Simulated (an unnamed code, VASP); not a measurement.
## C: VASP beside the unnamed code

The input INCAR:

```
SYSTEM = C
PREC = Accurate ; ENCUT = 520
EDIFF = 1E-6 ; ISMEAR = 0
SIGMA = 0.15 ; LREAL = .False.
LASPH = .True. ; NELM = 80
ALGO = Normal ; ISIF = 2
LWAVE = .False. ; LCHARG = .True.
GGA = PE ; IVDW = 12
LELF = .True. ; LVHAR = .True.
NBANDS = 36
```

Contents of KPOINTS:

```
regular mesh
0
Gamma
  18 18 2
  0 0 0
```

POSCAR

```
C
1.0
    2.4648840281      0.0000000000      0.0000000000
   -1.2324420141      2.1346521857      0.0000000000
    0.0000000000      0.0000000000     20.6060947640
C
12
Direct
    0.6514529692      0.3181196358      0.9519899901
    0.6666666667      0.3333333333      0.4520101828
    0.6666666667      0.3333333333      0.7793231472
    0.6666666667      0.3333333333      0.2793433400
    0.0000000000      0.0000000000      0.6156666650
    0.3333333333      0.6666666667      0.2793231472
    0.0000000000      0.0000000000      0.1156666650
    0.6666666667      0.3333333333      0.6156666650
    0.3333333333      0.6666666667      0.7793433400
    0.3333333333      0.6666666667      0.1156666650
    0.3333333333      0.6666666667      0.4519899901
    0.3333333333      0.6666666667      0.9520101828
```

Input for the unnamed code:

```yaml
crystal:
  lattice:
    - [2.4648840281, 0.0, 0.0]
    - [-1.2324420141, 2.1346521857, 0.0]
    - [0.0, 0.0, 20.606094764]
  atoms:
    - { symbol: C, position: [0.6514529692, 0.3181196358, 0.9519899901] }
    - { symbol: C, position: [0.6666666667, 0.3333333333, 0.4520101828] }
    - { symbol: C, position: [0.6666666667, 0.3333333333, 0.7793231472] }
    - { symbol: C, position: [0.6666666667, 0.3333333333, 0.27934334] }
    - { symbol: C, position: [0.0, 0.0, 0.615666665] }
    - { symbol: C, position: [0.3333333333, 0.6666666667, 0.2793231472] }
    - { symbol: C, position: [0.0, 0.0, 0.115666665] }
    - { symbol: C, position: [0.6666666667, 0.3333333333, 0.615666665] }
    - { symbol: C, position: [0.3333333333, 0.6666666667, 0.77934334] }
    - { symbol: C, position: [0.3333333333, 0.6666666667, 0.115666665] }
    - { symbol: C, position: [0.3333333333, 0.6666666667, 0.4519899901] }
    - { symbol: C, position: [0.3333333333, 0.6666666667, 0.9520101828] }
basis:
  ecutwfc: 420
kpoints:
  mp_grid: { grid: [18, 18, 2] }
hamiltonian:
  xc: pbe
  dispersion: d3bj
scf:
  occupations: { method: gaussian, width: 0.15 }
output:
  forces: true
  stress: true
  eigenvalues: true
```

Alike in both runs: task single point; functional PBE; dispersion D3(BJ); k mesh 18 × 18 × 2; occupations gaussian, width 0.15 eV; no spin polarisation.

```csv
,VASP,unnamed code
version,VASP 6.6.1,unnamed code
potentials or method,"VASP PAW PBE potentials, release 64 (C)","scalar-relativistic, plane waves, PAW"
plane-wave cutoff (eV),520,420
valence electrons in the cell,48,48
```

|  | VASP | unnamed code | unnamed code less VASP |
| --- | --- | --- | --- |
| gap on the k mesh at the Fermi level (eV) | none | none | - |
| pressure (GPa) | 0.5 | 0.1 | -0.44 |
| traceless stress, the component that is largest in VASP (GPa) | 0.90 | 0.63 | -0.263 |
| rms of the force components (eV/Å) | 0.476 | 0.476 | -0.0004 |

Atom by atom the forces differ by 0.000 eV/Å (rms over components). A gap of «none» marks a metal or a gap that the smearing closes.

How long it took:

- unnamed code: 62 s of wall time on 4 threads of an Intel Xeon at 2.5 GHz (Skylake/Cascade Lake), started by `dft run input.yaml --threads 4 --pin off --max-ram 9216MiB --backend cpu --events-out ev --progress --plain --runs-dir out`.

Each time is that of a single run on a shared host, so it is rough. A run may also have computed things that aren't shown. The unnamed code was a development build. These times show the scale of the cost.
